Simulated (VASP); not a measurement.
# Te (R-3m) in VASP: settings compared

Te is run at these levels: r2SCAN, PBE; tasks: single point.

Everything below comes from runs of VASP 6.6.1. Logs are shortened: lines on timing, memory, paths and dates and some standing lists are left out, and cuts for length are marked.

**1. The cell of the first run**

It takes space group R-3m (No. 166, trigonal). The conventional cell has a = 4.518 Å, b = 4.518 Å, c = 4.969 Å, α = 90.00°, β = 90.00°, γ = 120.00°. Within 4.3 Å of Te (site symmetry -3m) lie 12 Te at 3.09 to 4.22 Å.

**2. Single point, r2SCAN (29.28 Å³/atom)**

Contents of POSCAR:

```
Te
1.0
    2.2588318621      1.3041371837      1.6564347588
   -2.2588318621      1.3041371837      1.6564347588
    0.0000000000     -2.6082743673      1.6564347588
Te
1
Direct
    0.5000000000      0.5000000000      0.5000000000
```

Contents of INCAR.step1:

```
SYSTEM = Te
PREC = Accurate ; ENCUT = 550
ISMEAR = -1 ; SIGMA = 0.05
LREAL = .FALSE. ; LASPH = .TRUE.
NELM = 120 ; NBANDS = 9
GGA = PE ; ALGO = Normal
EDIFF = 1E-5 ; LWAVE = .TRUE.
LCHARG = .FALSE. ; GGA_COMPAT = .FALSE.
```

Contents of INCAR.step2:

```
SYSTEM = Te
PREC = Accurate ; ENCUT = 550
EDIFF = 1E-6 ; ISMEAR = -1
SIGMA = 0.05 ; LREAL = .FALSE.
LASPH = .TRUE. ; NELM = 120
ALGO = Normal ; ISIF = 2
LWAVE = .FALSE. ; LCHARG = .FALSE.
METAGGA = R2SCAN ; LMIXTAU = .TRUE.
NBANDS = 9 ; ISTART = 1
GGA_COMPAT = .FALSE.
```

Contents of KPOINTS:

```
Automatic mesh
0
G
  9 9 9
  0 0 0
```

Potentials or basis: VASP PAW PBE potentials, release 64 (Te).

Launch:

```sh
> cat potpaw_PBE.64/Te/POTCAR > POTCAR
> cp INCAR.step1 INCAR
> mpirun -np 1 vasp_std > vasp.out
> cp INCAR.step2 INCAR
> mpirun -np 1 vasp_std > vasp.out
```

OUTCAR:

```text
SYSTEM = Te
   PREC = Accurate
   ENCUT = 550
   EDIFF = 1E-6
   ISMEAR = -1
   LREAL = .FALSE.
   LASPH = .TRUE.
   NELM = 120
   ISIF = 2
   METAGGA = R2SCAN
   ISTART = 1

 ion  position               nearest neighbor table
   1  0.500  0.500  0.500-

  LATTYP: Found a trigonal (rhomboedric) cell.
 ALAT       =     3.0898011725
 COS(alpha) =    -0.0688991668

  Lattice vectors:

 A1 = (   2.2588318621,   1.3041371837,   1.6564347588)
 A2 = (  -2.2588318621,   1.3041371837,   1.6564347588)
 A3 = (   0.0000000000,  -2.6082743673,   1.6564347588)

Analysis of symmetry for initial positions (statically):
=====================================================================
 Subroutine PRICEL returns:
 Original cell was already a primitive cell.

 Routine SETGRP: Setting up the symmetry group for a
 trigonal (rhombohedral) supercell.

 Subroutine GETGRP returns: Found 12 space group operations
 (whereof 12 operations were pure point group operations)
 out of a pool of 12 trial point group operations.

The static configuration has the point symmetry D_3d.

Analysis of symmetry for dynamics (positions and initial velocities):
=====================================================================
 Subroutine PRICEL returns:
 Original cell was already a primitive cell.

 Routine SETGRP: Setting up the symmetry group for a
 trigonal (rhombohedral) supercell.

 Subroutine GETGRP returns: Found 12 space group operations
 (whereof 12 operations were pure point group operations)
 out of a pool of 12 trial point group operations.

The dynamic configuration has the point symmetry D_3d.

 Subroutine INISYM returns: Found 12 space group operations
 (whereof 12 operations are pure point group operations),
 and found     1 'primitive' translations

----------------------------------------------------------------------------------------

                                     Primitive cell

  volume of cell :      29.2774

  direct lattice vectors                    reciprocal lattice vectors
     2.258831862  1.304137184  1.656434759     0.221353350  0.127798416  0.201235413
    -2.258831862  1.304137184  1.656434759    -0.221353350  0.127798416  0.201235413
     0.000000000 -2.608274367  1.656434759     0.000000000 -0.255596833  0.201235413

  length of vectors
     3.089801172  3.089801172  3.089801172     0.325308211  0.325308211  0.325308211

  position of ions in fractional coordinates (direct lattice)
     0.500000000  0.500000000  0.500000000

[... 77 lines left out ...]
   EDIFFG = 0.1E-04   stopping-criterion for IOM
   NSW    =      0    number of steps for IOM
   IBRION =     -1    ionic relax: 0-MD 1-quasi-New 2-CG
   NFREE  =      0    steps in history (QN), initial steepest desc. (CG)
   ISIF   =      2    stress and relaxation
   ISYM   =      2    0-nonsym 1-usesym 2-fastsym
   POTIM  = 0.5000    time-step for ionic-motion
   TEBEG  =    0.0;   TEEND  =   0.0 temperature during run
   PSTRESS=    0.0 pullay stress
   NELECT =       6.0000    total number of electrons
   NUPDOWN=      -1.0000    fix difference up-down
   EMIN   =  10.00;   EMAX   =-10.00  energy-range for DOS
   EFERMI =   0.00;   METHOD = LEGACY
   ISMEAR =    -1;   SIGMA  =   0.05  broadening in eV -4-tet -1-fermi 0-gaus
   EFERMI_NEDOS =   21; number of points for ismear=-14 and -15
   IALGO  =     38    algorithm
   IMIX   =      4    mixing-type and parameters
     AMIX     =   0.40;   BMIX     =  1.00
     AMIX_MAG =   1.60;   BMIX_MAG =  1.00
  volume/ion in A,a.u.               =      29.28       197.57
  Fermi-wavevector in a.u.,A,eV,Ry     =   0.965193  1.823951 12.675163  0.931598
  Thomas-Fermi vector in A             =   2.094889
   LORBIT       =      0    0 simple, 1 ext, 2 COOP (PROOUT), +10 PAW based schemes
   METAGGA = R2SCAN    functional components
   LHFCALC =     F    Hartree Fock is set to
   AEXX    =    0.0000 exact exchange contribution
   IVDW    =     0    specifies the selected vdW correction
   LEPSILON=     F    determine dielectric tensor
   LRPA    =     F    only Hartree local field effects (RPA)
 non-spin polarized calculation
  energy-cutoff  :      550.00
  volume of cell :       29.28
 maximum number of plane-waves:       872
   NGX = 11   NGY = 11   NGZ = 11

 number of electron       6.0000000 magnetization

 Free energy of the ion-electron system (eV)
  ---------------------------------------------------
  ext. energy  EPLUGINS =         0.00000000
  ---------------------------------------------------
  free energy    TOTEN  =       -25.27746592 eV

  energy without entropy =      -25.27174151  energy(sigma->0) =      -25.27460371

 E-fermi :   7.9188     XC(G=0): -10.2620

 val. band max:        7.9085819632   @ k =   0.2222   0.1111   0.1111
 cond. band min:       7.9446529633   @ k =   0.2222   0.1111   0.1111
 fundamental gap:      0.0360710001
 Fermi energy:         7.9188398485

 k-point     1 :       0.0000    0.0000    0.0000
  band No.  band energies     occupation
      1      -7.2737      2.00000
      2       8.9130      0.00000
      3       9.4908      0.00000
      4       9.4908      0.00000
      5      14.1648      0.00000
      6      14.1648      0.00000
      7      15.6688      0.00000
      8      26.0541      0.00000
      9      26.1167      0.00000
[... 265 lines left out ...]
 k-point    24 :       0.4444    0.4444    0.0000
  band No.  band energies     occupation
      1      -2.9745      2.00000
      2       2.2831      2.00000
      3       3.0397      2.00000
      4      10.2488      0.00000
      5      12.3808      0.00000
      6      19.0208      0.00000
      7      20.8440      0.00000
      8      21.3472      0.00000
      9      21.7079      0.00000

 [... further k-points ...]

------------------------ aborting loop because EDIFF is reached ----------------------------------------

  FORCE on cell =-STRESS in cart. coord.  units (eV):
  Direction    XX          YY          ZZ          XY          YZ          ZX
  --------------------------------------------------------------------------------------
  -------------------------------------------------------------------------------------
  Total        1.2487376      1.2487376      1.0447712      0.0000000      0.0000000      0.0000000
  in kB       68.3359120     68.3359120     57.1740552      0.0000000      0.0000000      0.0000000
  external PRESSURE =      64.6152931 kB  Pullay stress =       0.0000000 kB

 VOLUME and BASIS-vectors are now :
 -----------------------------------------------------------------------------
  energy-cutoff  :      550.00
  volume of cell :       29.28
      direct lattice vectors                 reciprocal lattice vectors
     2.258831862  1.304137184  1.656434759     0.221353350  0.127798416  0.201235413
    -2.258831862  1.304137184  1.656434759    -0.221353350  0.127798416  0.201235413
     0.000000000 -2.608274367  1.656434759     0.000000000 -0.255596833  0.201235413

 POSITION                                       TOTAL-FORCE (eV/Angst)
 -----------------------------------------------------------------------------------
      0.00000      0.00000      2.48465         0.000000      0.000000      0.000000
 -----------------------------------------------------------------------------------
    total drift:                                0.000000      0.000000     -0.000000

  FREE ENERGIE OF THE ION-ELECTRON SYSTEM (eV)
  ---------------------------------------------------
  free  energy   TOTEN  =       -25.2774659157 eV

  energy  without entropy=      -25.2717415118  energy(sigma->0) =      -25.27460371
```

It took 84 s on 1 thread of Intel Xeon 8259CL, shared host; peak memory 0.16 GiB.

What came out:

| Item | Value |
| --- | --- |
| Free energy | -25.2775 eV |
| Pressure | 6.5 GPa |
| Band gap on the k mesh | zero (bands 3 and 4 overlap by 5.67 eV) |

Caveat: the cell stands under pressure; the PAW data sets were made with another functional, which shifts forces and pressure a little; spin-orbit coupling is left out, which moves the levels of the heavy elements.

**3. Single point, r2SCAN (30.52 Å³/atom)**

This run uses another cell than the first one, of 30.52 Å³/atom.

Contents of POSCAR:

```
Te
1.0
    2.2904280083      1.3223792272      1.6796046794
   -2.2904280083      1.3223792272      1.6796046794
    0.0000000000     -2.6447584544      1.6796046794
Te
1
Direct
    0.5000000000      0.5000000000      0.5000000000
```

Contents of INCAR.step1:

```
ALGO = Normal
EDIFF = 1E-5
ENCUT = 550
GGA = PE
GGA_COMPAT = F
ISMEAR = -1
LASPH = T
LCHARG = F
LREAL = F
LWAVE = T
NBANDS = 9
NELM = 120
PREC = Accurate
SIGMA = 0.05
```

Contents of INCAR.step2:

```
ALGO = Normal
EDIFF = 1E-6
ENCUT = 550
GGA_COMPAT = F
ISIF = 2
ISMEAR = -1
ISTART = 1
LASPH = T
LCHARG = F
LMIXTAU = T
LREAL = F
LWAVE = F
METAGGA = R2SCAN
NBANDS = 9
NELM = 120
PREC = Accurate
SIGMA = 0.05
```

Contents of KPOINTS:

```
k-points
0
Gamma
  9 9 9
```

Potentials or basis: VASP PAW PBE potentials, release 64 (Te).

Launch:

```sh
> cat potpaw_PBE.64/Te/POTCAR > POTCAR
> cp INCAR.step1 INCAR
> mpirun -np 1 vasp_std > vasp.out
> cp INCAR.step2 INCAR
> mpirun -np 1 vasp_std > vasp.out
```

It took 75 s on 1 thread of Intel Xeon 8259CL, shared host; peak memory 0.16 GiB.

The run converged. Its results:

| Item | Value |
| --- | --- |
| Free energy | -25.3155 eV |
| Pressure | 3.4 GPa |
| Band gap on the k mesh | zero (bands 3 and 4 overlap by 5.38 eV) |

Stress tensor (GPa, compression positive):
```
3.49 0.00 0.00
0.00 3.49 0.00
0.00 0.00 3.22
```

Levels at points of the mesh, in eV from the Fermi level:
```csv
k point,band 1,band 2,band 3,band 4,band 5,band 6,band 7
"(0.00, 0.00, 0.00)",-14.81,0.96,1.53,1.53,6.32,6.32,7.56
```

Caveat: the cell stands under pressure; the PAW data sets were made with another functional, which shifts forces and pressure a little; spin-orbit coupling is left out, which moves the levels of the heavy elements.

**4. Single point, r2SCAN (31.15 Å³/atom)**

This run uses another cell than the first one, of 31.15 Å³/atom.

Contents of POSCAR:

```
Te
1.0
    2.3059043427      1.3313144930      1.6909537039
   -2.3059043427      1.3313144930      1.6909537039
    0.0000000000     -2.6626289860      1.6909537039
Te
1
Direct
    0.5000000000      0.5000000000      0.5000000000
```

INCAR.step1 is that of step 3.

Edit INCAR.step2 of step 3 so:

```diff
@@ -8,5 +8,7 @@
 LASPH = T
-LCHARG = F
+LCHARG = T
+LELF = T
 LMIXTAU = T
 LREAL = F
+LVHAR = T
 LWAVE = F
```

KPOINTS is that of step 3.

Potentials or basis: VASP PAW PBE potentials, release 64 (Te).

Launch:

```sh
> cat potpaw_PBE.64/Te/POTCAR > POTCAR
> cp INCAR.step1 INCAR
> mpirun -np 1 vasp_std > vasp.out
> cp INCAR.step2 INCAR
> mpirun -np 1 vasp_std > vasp.out
```

OUTCAR:

```text
EDIFF = 1E-6
   ENCUT = 550
   ISIF = 2
   ISMEAR = -1
   ISTART = 1
   LASPH = T
   LREAL = F
   METAGGA = R2SCAN
   NELM = 120
   PREC = Accurate

 ion  position               nearest neighbor table
   1  0.500  0.500  0.500-

  LATTYP: Found a trigonal (rhomboedric) cell.
 ALAT       =     3.1541904739
 COS(alpha) =    -0.0688991668

  Lattice vectors:

 A1 = (   2.3059043427,   1.3313144930,   1.6909537039)
 A2 = (  -2.3059043427,   1.3313144930,   1.6909537039)
 A3 = (   0.0000000000,  -2.6626289860,   1.6909537039)

Analysis of symmetry for initial positions (statically):
=====================================================================
 Subroutine PRICEL returns:
 Original cell was already a primitive cell.

 Routine SETGRP: Setting up the symmetry group for a
 trigonal (rhombohedral) supercell.

 Subroutine GETGRP returns: Found 12 space group operations
 (whereof 12 operations were pure point group operations)
 out of a pool of 12 trial point group operations.

[... 162 lines left out ...]
 cond. band min:       7.0260056350   @ k =   0.2222   0.1111   0.0000
 fundamental gap:      0.0140044432
 Fermi energy:         7.0168688391

 k-point     1 :       0.0000    0.0000    0.0000
  band No.  band energies     occupation
      1      -7.6092      2.00000
      2       7.9670      0.00000
      3       8.5190      0.00000
      4       8.5190      0.00000
      5      13.3691      0.00000
      6      13.3691      0.00000
      7      14.4803      0.00000
      8      24.8539      0.00000
      9      24.8620      0.00000
[... 265 lines left out ...]
 k-point    24 :       0.4444    0.4444    0.0000
  band No.  band energies     occupation
      1      -3.7444      2.00000
      2       1.8104      2.00000
      3       2.5049      2.00000
      4       9.6784      0.00000
      5      11.0810      0.00000
      6      17.8460      0.00000
      7      19.8060      0.00000
      8      20.3521      0.00000
      9      20.6450      0.00000

 [... further k-points ...]

------------------------ aborting loop because EDIFF is reached ----------------------------------------

  FORCE on cell =-STRESS in cart. coord.  units (eV):
  Direction    XX          YY          ZZ          XY          YZ          ZX
  --------------------------------------------------------------------------------------
  -------------------------------------------------------------------------------------
  Total        0.4007803      0.4007803      0.4138608      0.0000000      0.0000000     -0.0000000
  in kB       20.6163604     20.6163604     21.2892278      0.0000000      0.0000000     -0.0000000
  external PRESSURE =      20.8406495 kB  Pullay stress =       0.0000000 kB

 VOLUME and BASIS-vectors are now :
 -----------------------------------------------------------------------------
  energy-cutoff  :      550.00
  volume of cell :       31.15
      direct lattice vectors                 reciprocal lattice vectors
     2.305904343  1.331314493  1.690953704     0.216834667  0.125189553  0.197127415
    -2.305904343  1.331314493  1.690953704    -0.216834667  0.125189553  0.197127415
     0.000000000 -2.662628986  1.690953704     0.000000000 -0.250379107  0.197127415

 POSITION                                       TOTAL-FORCE (eV/Angst)
 -----------------------------------------------------------------------------------
      0.00000      0.00000      2.53643         0.000000      0.000000     -0.000000
 -----------------------------------------------------------------------------------
    total drift:                                0.000000      0.000000     -0.000000

  FREE ENERGIE OF THE ION-ELECTRON SYSTEM (eV)
  ---------------------------------------------------
  free  energy   TOTEN  =       -25.3261896875 eV

  energy  without entropy=      -25.3206755085  energy(sigma->0) =      -25.32343260
```

OSZICAR.step1:

```text
N       E                     dE             d eps       ncg     rms          rms(c)
DAV:   1     0.184300389332E+02    0.18430E+02   -0.26447E+03  1530   0.558E+02
DAV:   2    -0.247023034647E+01   -0.20900E+02   -0.20068E+02  1944   0.727E+01
DAV:   3    -0.307881485739E+01   -0.60858E+00   -0.60047E+00  1924   0.158E+01
DAV:   4    -0.308354115114E+01   -0.47263E-02   -0.47255E-02  2158   0.153E+00
DAV:   5    -0.308358428256E+01   -0.43131E-04   -0.43133E-04  1966   0.110E-01    0.804E+00
DAV:   6    -0.308634650974E+01   -0.27622E-02   -0.70847E-04  1974   0.187E-01    0.491E+00
DAV:   7    -0.308833492484E+01   -0.19884E-02   -0.16886E-03  1663   0.289E-01    0.780E-02
DAV:   8    -0.308837316508E+01   -0.38240E-04   -0.42220E-05  2016   0.419E-02    0.369E-02
DAV:   9    -0.308838252885E+01   -0.93638E-05   -0.14667E-05  1658   0.230E-02
   1 F= -.30883825E+01 E0= -.30856807E+01  d E =-.540371E-02
```

It took 1.8 min on 1 thread of Intel Xeon 8259CL, shared host; peak memory 0.16 GiB.

What came out:

- Free energy: -25.3262 eV
- Pressure: 2.1 GPa
- Band gap on the k mesh: zero (bands 3 and 4 overlap by 5.25 eV)

Caveat: the PAW data sets were made with another functional, which shifts forces and pressure a little; spin-orbit coupling is left out, which moves the levels of the heavy elements.

(Continued in part 2 of 2.)

The gap in the log of VASP goes by the Fermi energy; the results here count the filled bands.